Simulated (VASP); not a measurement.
# Na3GdP2 (P6/mmm) in VASP: single point with PBE

Aim: the single point of Na3GdP2 with PBE.

Everything below comes from runs of VASP 6.6.1. Logs are shortened: lines on timing, memory, paths and dates and some standing lists are left out, and cuts for length are marked.

## 1. The cell of the first run

The structure is hexagonal, space group P6/mmm (No. 191). Conventional cell: a = 5.821 Å, b = 5.821 Å, c = 4.797 Å, α = 90.00°, β = 90.00°, γ = 120.00°. Within 3.8 Å of Na (site symmetry mmm) lie 4 Na at 2.91 Å and 4 P at 2.93 Å and 4 Gd at 3.77 Å. Within 4.4 Å of Gd (site symmetry 6/mmm) lie 6 P at 3.36 Å and 12 Na at 3.77 Å. P (site symmetry -6m2) has 6 Na at 2.93 Å and 3 P at 3.36 Å and 3 Gd at 3.36 Å within 3.9 Å.

## 2. Single point, PBE, collinear spin, ferromagnetic start

INCAR

```
SYSTEM = Na3GdP2
  PREC = Accurate
  ENCUT = 520
  EDIFF = 1E-7
  ISMEAR = 0
  SIGMA = 0.1
  LREAL = .False.
  LASPH = .True.
  NELM = 150
  ALGO = Normal
  ISIF = 2
  LWAVE = .False.
  LCHARG = .False.
  ISPIN = 2
  MAGMOM = 0 0 0 7 0 0
  LORBIT = 11
  LMAXMIX = 6
  GGA = PE
  NBANDS = 38
```

KPOINTS

```
Automatic mesh
0
Gamma
  3 3 4
  0 0 0
```

POSCAR

```
Na3GdP2
1.0
    5.8213703700      0.0000000000      0.0000000000
   -2.9106851800      5.0414546200      0.0000000000
    0.0000000000      0.0000000000      4.7967452900
Na Gd P
3 1 2
Direct
    0.5000000000      0.0000000000      0.5000000000
    0.0000000000      0.5000000000      0.5000000000
    0.5000000000      0.5000000000      0.5000000000
    0.0000000000      0.0000000000      0.0000000000
    0.3333333300      0.6666666700      0.0000000000
    0.6666666700      0.3333333300      0.0000000000
```

Potentials or basis: VASP PAW PBE potentials, release 64 (Na_pv, Gd, P).

Started as:

```sh
$ cat potpaw_PBE.64/Na_pv/POTCAR potpaw_PBE.64/Gd/POTCAR potpaw_PBE.64/P/POTCAR > POTCAR
$ mpirun -np 1 vasp_std > vasp.out
```

OUTCAR:

```text
SYSTEM = Na3GdP2
   PREC = Accurate
   ENCUT = 520
   EDIFF = 1E-7
   ISMEAR = 0
   LREAL = .False.
   LASPH = .True.
   NELM = 150
   ISIF = 2
   ISPIN = 2
   LORBIT = 11
   GGA = PE

 ion  position               nearest neighbor table
   1  0.500  0.000  0.500-
   2  0.000  0.500  0.500-
   3  0.500  0.500  0.500-
   4  0.000  0.000  0.000-
   5  0.333  0.667  0.000-
   6  0.667  0.333  0.000-

  LATTYP: Found a hexagonal cell.
 ALAT       =     5.8213703700
 C/A-ratio  =     0.8239890241

  Lattice vectors:

 A1 = (   5.8213703700,   0.0000000000,   0.0000000000)
 A2 = (  -2.9106851800,   5.0414546200,   0.0000000000)
 A3 = (   0.0000000000,   0.0000000000,   4.7967452900)

Analysis of symmetry for initial positions (statically):
=====================================================================
 Subroutine PRICEL returns:
 Original cell was already a primitive cell.

 Routine SETGRP: Setting up the symmetry group for a
 hexagonal supercell.

 Subroutine GETGRP returns: Found 24 space group operations
 (whereof 24 operations were pure point group operations)
 out of a pool of 24 trial point group operations.

The static configuration has the point symmetry D_6h.

Analysis of symmetry for dynamics (positions and initial velocities):
=====================================================================
 Subroutine PRICEL returns:
 Original cell was already a primitive cell.

 Routine SETGRP: Setting up the symmetry group for a
 hexagonal supercell.

 Subroutine GETGRP returns: Found 24 space group operations
 (whereof 24 operations were pure point group operations)
 out of a pool of 24 trial point group operations.

The dynamic configuration has the point symmetry D_6h.

Analysis of structural, dynamic, and magnetic symmetry:
=====================================================================
[... 126 lines left out ...]
   LORBIT       =     11    0 simple, 1 ext, 2 COOP (PROOUT), +10 PAW based schemes
   GGA     = PE    functional components
   LHFCALC =     F    Hartree Fock is set to
   AEXX    =    0.0000 exact exchange contribution
   IVDW    =     0    specifies the selected vdW correction
   LEPSILON=     F    determine dielectric tensor
   LRPA    =     F    only Hartree local field effects (RPA)
 spin polarized calculation
 Gauss-broadening in eV      SIGMA  =   0.10
  energy-cutoff  :      520.00
  volume of cell :      140.78
 maximum number of plane-waves:      3810
 NGX is ok and might be reduce to    48
   NGX = 21   NGY = 21   NGZ = 17

 number of electron      48.9999964 magnetization       8.5307920

 Free energy of the ion-electron system (eV)
  ---------------------------------------------------
  ext. energy  EPLUGINS =         0.00000000
  ---------------------------------------------------
  free energy    TOTEN  =       -27.24011633 eV

  energy without entropy =      -27.21120799  energy(sigma->0) =      -27.22566216

 E-fermi :   2.9124     XC(G=0):  -8.9104

 val. band max:        2.8799518686   @ k =   0.3333  -0.0000   0.5000
 cond. band min:       2.9251184658   @ k =   0.0000   0.0000   0.5000
 fundamental gap:      0.0451665972
 Fermi energy:         2.9123555063

 spin component 1

 k-point     1 :       0.0000    0.0000    0.0000
  band No.  band energies     occupation
      1     -42.8368      1.00000
      2     -21.4134      1.00000
      3     -21.3313      1.00000
      4     -21.3313      1.00000
      5     -21.2017      1.00000
      6     -21.1557      1.00000
[... 340 lines left out ...]
     35       6.0308      0.00000
     36       8.7559      0.00000
 Fermi energy:         2.9123555063

 spin component 2

 k-point     1 :       0.0000    0.0000    0.0000
  band No.  band energies     occupation
      1     -39.5988      1.00000
      2     -21.4097      1.00000
      3     -21.3122      1.00000
      4     -21.3122      1.00000
      5     -21.1820      1.00000
      6     -21.1511      1.00000
[... 340 lines left out ...]
     35       6.8632      0.00000
     36       9.4339      0.00000
 [bands above 36 left out]

------------------------ aborting loop because EDIFF is reached ----------------------------------------

  FORCE on cell =-STRESS in cart. coord.  units (eV):
  Direction    XX          YY          ZZ          XY          YZ          ZX
  --------------------------------------------------------------------------------------
  -------------------------------------------------------------------------------------
  Total       -1.3797962     -1.3797962     -1.2656164     -0.0000000     -0.0000000      0.0000000
  in kB      -15.7035477    -15.7035477    -14.4040598     -0.0000000     -0.0000000      0.0000000
  external PRESSURE =     -15.2703851 kB  Pullay stress =       0.0000000 kB

 VOLUME and BASIS-vectors are now :
 -----------------------------------------------------------------------------
  energy-cutoff  :      520.00
  volume of cell :      140.78
      direct lattice vectors                 reciprocal lattice vectors
     5.821370370  0.000000000  0.000000000     0.171780859  0.099177725  0.000000000
    -2.910685180  5.041454620  0.000000000     0.000000000  0.198355450  0.000000000
     0.000000000  0.000000000  4.796745290     0.000000000  0.000000000  0.208474693

 POSITION                                       TOTAL-FORCE (eV/Angst)
 -----------------------------------------------------------------------------------
      2.91069      0.00000      2.39837        -0.000000      0.000000      0.000000
     -1.45534      2.52073      2.39837        -0.000000      0.000000      0.000000
      1.45534      2.52073      2.39837        -0.000000      0.000000      0.000000
      0.00000      0.00000      0.00000        -0.000000      0.000000      0.000000
     -0.00000      3.36097      0.00000         0.000000     -0.000000     -0.000000
      2.91069      1.68048      0.00000        -0.000000      0.000000      0.000000
 -----------------------------------------------------------------------------------
    total drift:                                0.000000     -0.000000     -0.000000

  FREE ENERGIE OF THE ION-ELECTRON SYSTEM (eV)
  ---------------------------------------------------
  free  energy   TOTEN  =       -27.2401163293 eV

  energy  without entropy=      -27.2112079854  energy(sigma->0) =      -27.22566216

 total charge

# of ion       s       p       d       f       tot
--------------------------------------------------
    1        0.089   5.999   0.000   0.000   6.089
    2        0.089   5.999   0.000   0.000   6.089
    3        0.089   5.999   0.000   0.000   6.089
    4        2.034   5.588   0.415   7.068  15.105
    5        1.071   1.355   0.000   0.000   2.427
    6        1.071   1.355   0.000   0.000   2.427
--------------------------------------------------
tot          4.444  26.297   0.415   7.068  38.224

 magnetization (x)

# of ion       s       p       d       f       tot
--------------------------------------------------
    1        0.001   0.007   0.000   0.000   0.008
    2        0.001   0.007   0.000   0.000   0.008
    3        0.001   0.007   0.000   0.000   0.008
    4        0.005  -0.062   0.244   6.748   6.935
    5        0.002   0.096   0.000   0.000   0.099
    6        0.002   0.096   0.000   0.000   0.099
--------------------------------------------------
tot          0.013   0.152   0.244   6.748   7.158
```

stdout:

```text
POSCAR found type information on POSCAR NaGdP
 POSCAR found :  3 types and       6 ions
 scaLAPACK will be used
 LDA part: xc-table for (Slater+PW92), standard interpolation
 POSCAR, INCAR and KPOINTS ok, starting setup
 FFT: planning ... GRIDC
 FFT: planning ... GRID_SOFT
 FFT: planning ... GRID
 WAVECAR not read
 entering main loop
```

It took 19 min on 1 thread of AMD EPYC 7R13, shared host; peak memory 0.37 GiB.

Results:

```
Free energy                                           : -27.2401 eV
Pressure                                              : -1.5 GPa
Net moment                                            : 8.53 μB per cell
Site moments                                          : Na +0.01; Gd +6.93; P +0.10 μB
Valence electrons inside the program's atomic spheres : Na 6.09; Gd 15.11; P 2.43
```

Caveat: the k points lie up to 0.42 Å⁻¹ apart; spin-orbit coupling is left out, which moves the levels of the heavy elements; a cell with one magnetic atom can't hold antiferromagnetic order, which such compounds often take; without U or exact exchange the f levels are misplaced, which can close gaps and shift moments and volumes. The state reached can hang on the start; a lower one may exist.
